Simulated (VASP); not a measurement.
# GaN in VASP: single point with PBE+D3(BJ)

Aim: the single point of GaN with PBE+D3(BJ).

Everything below comes from runs of VASP 6.6.1. Logs are shortened: lines on timing, memory, paths and dates and some standing lists are left out, and cuts for length are marked.

**1. The cell of the first run**

The cell holds a slab with vacuum, 4 atoms: a = 3.207 Å, b = 3.207 Å, c = 17.500 Å, α = 90.00°, β = 90.00°, γ = 120.00°.

**2. Single point, PBE+D3(BJ) (layers slid over each other)**

INCAR reads:

```
  ALGO = Normal
  DIPOL = 0.5 0.5 0.357
  EDIFF = 1E-6
  ENCUT = 520
  GGA = PE
  GGA_COMPAT = F
  IDIPOL = 3
  ISIF = 2
  ISMEAR = 0
  IVDW = 12
  LASPH = T
  LCHARG = T
  LDIPOL = T
  LELF = T
  LREAL = F
  LVACPOTAV = T
  LVHAR = T
  LWAVE = F
  NBANDS = 26
  NELM = 120
  NELMDL = -8
  PREC = Accurate
  SIGMA = 0.05
```

KPOINTS reads:

```
k-points
0
Gamma
  9 9 1
```

POSCAR reads:

```
GaN
1.0
    3.2066588447      0.0000000000      0.0000000000
   -1.6033294223      2.7770480208      0.0000000000
    0.0000000000      0.0000000000     17.5000000000
Ga N
2 2
Direct
    0.3333333333      0.6666666667      0.2571428571
    0.5000000000      0.6666666667      0.4571428571
    0.6666666667      0.3333333333      0.2571428571
    0.8333333333      0.3333333333      0.4571428571
```

Potentials or basis: VASP PAW PBE potentials, release 64 (Ga_d, N).

The run is started by

```console
$ cat potpaw_PBE.64/Ga_d/POTCAR potpaw_PBE.64/N/POTCAR > POTCAR
$ mpirun -np 1 vasp_std > vasp.out
```

OUTCAR:

```text
EDIFF = 1E-6
   ENCUT = 520
   GGA = PE
   ISIF = 2
   ISMEAR = 0
   IVDW = 12
   LASPH = T
   LREAL = F
   NELM = 120
   NELMDL = -8
   PREC = Accurate
 IVDW          = 12

 ion  position               nearest neighbor table
   1  0.333  0.667  0.257-   3 1.85   3 1.85   3 1.85
   2  0.500  0.667  0.457-   4 1.85   4 1.85   4 1.85
   3  0.667  0.333  0.257-   1 1.85   1 1.85   1 1.85
   4  0.833  0.333  0.457-   2 1.85   2 1.85   2 1.85

  LATTYP: Found a hexagonal cell.
 ALAT       =     3.2066588447
 C/A-ratio  =     5.4573937695

  Lattice vectors:

 A1 = (   3.2066588447,   0.0000000000,   0.0000000000)
 A2 = (  -1.6033294223,   2.7770480208,   0.0000000000)
 A3 = (   0.0000000000,   0.0000000000,  17.5000000000)

Analysis of symmetry for initial positions (statically):
=====================================================================
 Subroutine PRICEL returns:
 Original cell was already a primitive cell.

 Routine SETGRP: Setting up the symmetry group for a
 hexagonal supercell.

 Subroutine GETGRP returns: Found  2 space group operations
 (whereof  1 operations were pure point group operations)
 out of a pool of 24 trial point group operations.

The static configuration has the point symmetry C_1 .
 The point group associated with its full space group is C_2 .

Analysis of symmetry for dynamics (positions and initial velocities):
=====================================================================
 Subroutine PRICEL returns:
 Original cell was already a primitive cell.

 Routine SETGRP: Setting up the symmetry group for a
 hexagonal supercell.

 Subroutine GETGRP returns: Found  2 space group operations
 (whereof  1 operations were pure point group operations)
 out of a pool of 24 trial point group operations.

The dynamic configuration has the point symmetry C_1 .
 The point group associated with its full space group is C_2 .

 Subroutine INISYM returns: Found  2 space group operations
 (whereof  1 operations are pure point group operations),
 and found     1 'primitive' translations

----------------------------------------------------------------------------------------

                                     Primitive cell

  volume of cell :     155.8383

  direct lattice vectors                    reciprocal lattice vectors
     3.206658845  0.000000000  0.000000000     0.311851073  0.180047301  0.000000000
    -1.603329422  2.777048021  0.000000000     0.000000000  0.360094601  0.000000000
     0.000000000  0.000000000 17.500000000     0.000000000  0.000000000  0.057142857

  length of vectors
     3.206658845  3.206658845 17.500000000     0.360094601  0.360094601  0.057142857

  position of ions in fractional coordinates (direct lattice)
     0.333333333  0.666666667  0.257142857
     0.500000000  0.666666667  0.457142857
     0.666666667  0.333333333  0.257142857
     0.833333333  0.333333333  0.457142857

  ion indices of the primitive-cell ions
   primitive index   ion index
                 1           1
                 2           2
                 3           3
                 4           4

----------------------------------------------------------------------------------------

 KPOINTS: k-points

Automatic generation of k-mesh.
 Grid dimensions read from file:
 generate k-points for:    9    9    1

 Generating k-lattice:

  Cartesian coordinates                     Fractional coordinates (reciprocal lattice)
     0.034650119  0.020005256  0.000000000     0.111111111 -0.000000000  0.000000000
     0.000000000  0.040010511  0.000000000     0.000000000  0.111111111  0.000000000
     0.000000000  0.000000000  0.057142857     0.000000000  0.000000000  1.000000000

  Length of vectors
     0.040010511  0.040010511  0.057142857

  Shift w.r.t. Gamma in fractional coordinates (k-lattice)
     0.000000000  0.000000000  0.000000000

 Subroutine IBZKPT returns following result:
 ===========================================

 Found     25 irreducible k-points:

 Following reciprocal coordinates:
            Coordinates               Weight
  0.000000  0.000000  0.000000      1.000000
  0.111111  0.000000  0.000000      4.000000
  0.000000  0.111111  0.000000      2.000000
  0.222222  0.000000  0.000000      4.000000
  0.000000  0.222222  0.000000      2.000000
  0.333333 -0.000000  0.000000      4.000000
[... 16 lines left out ...]
 -0.222222 -0.444444  0.000000      4.000000
  0.444444  0.333333  0.000000      4.000000
   k-points           NKPTS =     25   k-points in BZ     NKDIM =     25   number of bands    NBANDS=     26
   number of dos      NEDOS =    301   number of ions     NIONS =      4
   total plane-waves  NPLWV =  80640
   dimension x,y,z NGX =    24 NGY =   24 NGZ =  140
   dimension x,y,z NGXF=    48 NGYF=   48 NGZF=  280
   ions per type =               2   2
   NGX,Y,Z   is equivalent  to a cutoff of  12.44, 12.44, 13.30 a.u.
   NGXF,Y,Z  is equivalent  to a cutoff of  24.89, 24.89, 26.60 a.u.
 SYSTEM =  unknown system
   PREC   = accura    normal or accurate (medium, high low for compatibility)
   ISTART =      0    job   : 0-new  1-cont  2-samecut
   ICHARG =      2    charge: 1-file 2-atom 10-const
   ISPIN  =      1    spin polarized calculation?
   LNONCOLLINEAR =      F non collinear calculations
   LSORBIT =      F    spin-orbit coupling
   LASPH  =      T    aspherical Exc in radial PAW
   ENCUT  =  520.0 eV  38.22 Ry    6.18 a.u.   5.96  5.96 32.54*2*pi/ulx,y,z
   NELM   =    120;   NELMIN=  2; NELMDL= -8     # of ELM steps
   EDIFF  = 0.1E-05   stopping-criterion for ELM
   LREAL  =      F    real-space projection
   EDIFFG = 0.1E-04   stopping-criterion for IOM
   NSW    =      0    number of steps for IOM
   IBRION =     -1    ionic relax: 0-MD 1-quasi-New 2-CG
   NFREE  =      0    steps in history (QN), initial steepest desc. (CG)
   ISIF   =      2    stress and relaxation
   ISYM   =      2    0-nonsym 1-usesym 2-fastsym
   POTIM  = 0.5000    time-step for ionic-motion
   TEBEG  =    0.0;   TEEND  =   0.0 temperature during run
   PSTRESS=    0.0 pullay stress
   NELECT =      36.0000    total number of electrons
   NUPDOWN=      -1.0000    fix difference up-down
   EMIN   =  10.00;   EMAX   =-10.00  energy-range for DOS
   EFERMI =   0.00;   METHOD = LEGACY
   ISMEAR =     0;   SIGMA  =   0.05  broadening in eV -4-tet -1-fermi 0-gaus
   EFERMI_NEDOS =   21; number of points for ismear=-14 and -15
   IALGO  =     38    algorithm
   IMIX   =      4    mixing-type and parameters
     AMIX     =   0.40;   BMIX     =  1.00
     AMIX_MAG =   1.60;   BMIX_MAG =  1.00
  volume/ion in A,a.u.               =      38.96       262.91
  Fermi-wavevector in a.u.,A,eV,Ry     =   1.004502  1.898234 13.728617  1.009025
  Thomas-Fermi vector in A             =   2.137122
   LORBIT       =      0    0 simple, 1 ext, 2 COOP (PROOUT), +10 PAW based schemes
   GGA     = PE    functional components
   LHFCALC =     F    Hartree Fock is set to
   AEXX    =    0.0000 exact exchange contribution
   IVDW    =    12    specifies the selected vdW correction
   LEPSILON=     F    determine dielectric tensor
   LRPA    =     F    only Hartree local field effects (RPA)
 non-spin polarized calculation
 Gauss-broadening in eV      SIGMA  =   0.05
  energy-cutoff  :      520.00
  volume of cell :      155.84
 maximum number of plane-waves:      4254
   NGX = 11   NGY = 11   NGZ = 65

 dipolmoment           0.000000      0.000000      0.000058 electrons x Angstroem

 number of electron      35.9999994 magnetization

 dipolmoment           0.000000      0.000000     -0.000002 electrons x Angstroem

 Free energy of the ion-electron system (eV)
  ---------------------------------------------------
  ext. energy  EPLUGINS =         0.00000000
  ---------------------------------------------------
  free energy    TOTEN  =       -22.83936726 eV

  energy without entropy =      -22.83936726  energy(sigma->0) =      -22.83936726

 E-fermi :  -1.8144     XC(G=0):  -4.4553

 val. band max:       -2.0569129917   @ k =   0.3333   0.3333   0.0000
 cond. band min:      -0.5091274774   @ k =   0.0000   0.0000   0.0000
 fundamental gap:      1.5477855143
 Fermi energy:        -1.8143707350

 k-point     1 :       0.0000    0.0000    0.0000
  band No.  band energies     occupation
      1     -17.6311      2.00000
      2     -17.5704      2.00000
      3     -15.6808      2.00000
      4     -15.6803      2.00000
      5     -15.6793      2.00000
      6     -15.6792      2.00000
[... 18 lines left out ...]
     25       5.2195      0.00000
     26       7.3692      0.00000

 k-point     2 :       0.1111    0.0000    0.0000
  band No.  band energies     occupation
      1     -17.5369      2.00000
      2     -17.4801      2.00000
      3     -15.6876      2.00000
      4     -15.6844      2.00000
      5     -15.6462      2.00000
      6     -15.6448      2.00000
[... 18 lines left out ...]
     25       5.3667      0.00000
     26       7.4940      0.00000

 k-point     3 :       0.0000    0.1111    0.0000
  band No.  band energies     occupation
      1     -17.5370      2.00000
      2     -17.4800      2.00000
      3     -15.6880      2.00000
      4     -15.6843      2.00000
      5     -15.6458      2.00000
      6     -15.6449      2.00000
[... 18 lines left out ...]
     25       5.3645      0.00000
     26       7.5260      0.00000

 k-point     4 :       0.2222    0.0000    0.0000
  band No.  band energies     occupation
      1     -17.3116      2.00000
      2     -17.2652      2.00000
      3     -15.6877      2.00000
      4     -15.6796      2.00000
      5     -15.5566      2.00000
      6     -15.5556      2.00000
[... 18 lines left out ...]
     25       5.5829      0.00000
     26       6.6092      0.00000
[... 496 lines left out ...]
      1     -16.9173      2.00000
      2     -16.8878      2.00000
      3     -15.6647      2.00000
      4     -15.6461      2.00000
      5     -15.5523      2.00000
      6     -15.5389      2.00000
[... 18 lines left out ...]
     25       6.8987      0.00000
     26       7.5941      0.00000

 k-point    23 :      -0.2222   -0.4444    0.0000
  band No.  band energies     occupation
      1     -16.9176      2.00000
      2     -16.8877      2.00000
      3     -15.6649      2.00000
      4     -15.6458      2.00000
      5     -15.5530      2.00000
      6     -15.5381      2.00000
[... 18 lines left out ...]
     25       6.8821      0.00000
     26       7.6129      0.00000

 k-point    24 :       0.4444    0.3333    0.0000
  band No.  band energies     occupation
      1     -16.9171      2.00000
      2     -16.8879      2.00000
      3     -15.6648      2.00000
      4     -15.6461      2.00000
      5     -15.5522      2.00000
      6     -15.5391      2.00000
[... 18 lines left out ...]
     25       6.9406      0.00000
     26       7.6080      0.00000

 [... further k-points ...]

------------------------ aborting loop because EDIFF is reached ----------------------------------------

 Edisp (eV)   -0.52634

 E8    (eV) :    -0.2208

  FORCE on cell =-STRESS in cart. coord.  units (eV):
  Direction    XX          YY          ZZ          XY          YZ          ZX
  --------------------------------------------------------------------------------------
  -------------------------------------------------------------------------------------
  Total      -0.25945    -0.36731     0.42600    -0.00000     0.00000     0.36802
  in kB      -2.66737    -3.77636     4.37970    -0.00000     0.00000     3.78360
  external pressure =       -0.69 kB  Pullay stress =        0.00 kB

 VOLUME and BASIS-vectors are now :
 -----------------------------------------------------------------------------
  energy-cutoff  :      520.00
  volume of cell :      155.84
      direct lattice vectors                 reciprocal lattice vectors
     3.206658845  0.000000000  0.000000000     0.311851073  0.180047301  0.000000000
    -1.603329422  2.777048021  0.000000000     0.000000000  0.360094601  0.000000000
     0.000000000  0.000000000 17.500000000     0.000000000  0.000000000  0.057142857

 POSITION                                       TOTAL-FORCE (eV/Angst)
 -----------------------------------------------------------------------------------
     -0.00000      1.85137      4.50000        -0.020095     -0.011416     -0.017195
      0.53444      1.85137      8.00000         0.020095     -0.011416      0.017195
      1.60333      0.92568      4.50000        -0.085021      0.011416     -0.114341
      2.13777      0.92568      8.00000         0.085021      0.011416      0.114341
 -----------------------------------------------------------------------------------
    total drift:                                0.000012      0.000006     -0.000073

  FREE ENERGIE OF THE ION-ELECTRON SYSTEM (eV)
  ---------------------------------------------------
  free  energy   TOTEN  =       -23.3657049534 eV

  energy  without entropy=      -23.3657049534  energy(sigma->0) =      -23.36570495

 vacuum level on the upper side and lower side of the slab         3.014         3.014
```

Run time: 3.6 min. Hardware: 1 thread of Intel Xeon 8481C, shared host; peak memory 0.3 GiB.

What came out:

| Quantity | Value |
| --- | --- |
| Free energy | -23.3657 eV |
| Largest force | 0.143 eV/Å |
| Band gap on the k mesh | 1.55 eV (least direct gap 2.08 eV) |
| Dispersion energy per atom | -0.132 eV |

Forces on the atoms (eV/Å):
```
Ga  -0.020 -0.011 -0.017
Ga   0.020 -0.011  0.017
N   -0.085  0.011 -0.114
N    0.085  0.011  0.114
```

Caveat: the cell differs from its parent crystal (layers slid over each other).
